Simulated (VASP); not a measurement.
Here is a VASP 6.6.1 calculation.

Contents of INCAR:

```
  ALGO = Normal
  DIPOL = 0.5 0.5 0.500
  EDIFF = 1E-7
  EDIFFG = -0.01
  ENCUT = 520
  GGA = PE
  GGA_COMPAT = False
  IBRION = 2
  IDIPOL = 3
  ISIF = 2
  ISMEAR = 0
  IVDW = 12
  LASPH = True
  LCHARG = False
  LDIPOL = True
  LREAL = False
  LWAVE = False
  NELM = 120
  NELMDL = -8
  NELMIN = 4
  NSW = 60
  PREC = Accurate
  SIGMA = 0.02
```

File KPOINTS:

```
k-points
0
Gamma
  9 9 1
```

POSCAR

```
PbF2
1.0
    3.8038610758      0.0000000000      0.0000000000
   -1.9019305379      3.2942403241      0.0000000000
    0.0000000000      0.0000000000     32.0000000000
Pb F
1 2
Direct
    0.0000000000      0.0000000000      0.5000000000
    0.3333333333      0.6666666667      0.5401285490
    0.3333333333      0.6666666667      0.4598714510
```

Potentials or basis: VASP PAW PBE potentials, release 64 (Pb_d, F).

The run is started by

```bash
$ cat potpaw_PBE.64/Pb_d/POTCAR potpaw_PBE.64/F/POTCAR > POTCAR
$ mpirun -np 1 vasp_std > vasp.out
```

Task: What does it give for the energy gained by relaxing?

Result: 0.9 meV/atom.

Task: Estimate the dispersion energy per atom.

Result: -0.078 eV.

Task: Estimate the band gap on the k mesh.

Result: 3.73 eV (least direct gap 4.02 eV).

Final structure:
```
CELL_PARAMETERS angstrom
3.80386 0.00000 0.00000
-1.90193 3.29424 0.00000
0.00000 0.00000 32.00000
ATOMIC_POSITIONS crystal
Pb 0.00000 0.00000 0.50000
F 0.33333 0.66667 0.53953
F 0.33333 0.66667 0.46047
```

Caveat: the cell differs from its parent crystal (biaxial strain +0.020); spin-orbit coupling is left out, which moves the levels of the heavy elements.

Timing: the PBE+D3(BJ) relaxation behind this (3 atoms in its input) took 11 min of wall time on one MPI rank of Intel Xeon 8259CL. The host was shared with other jobs, which can slow a run.
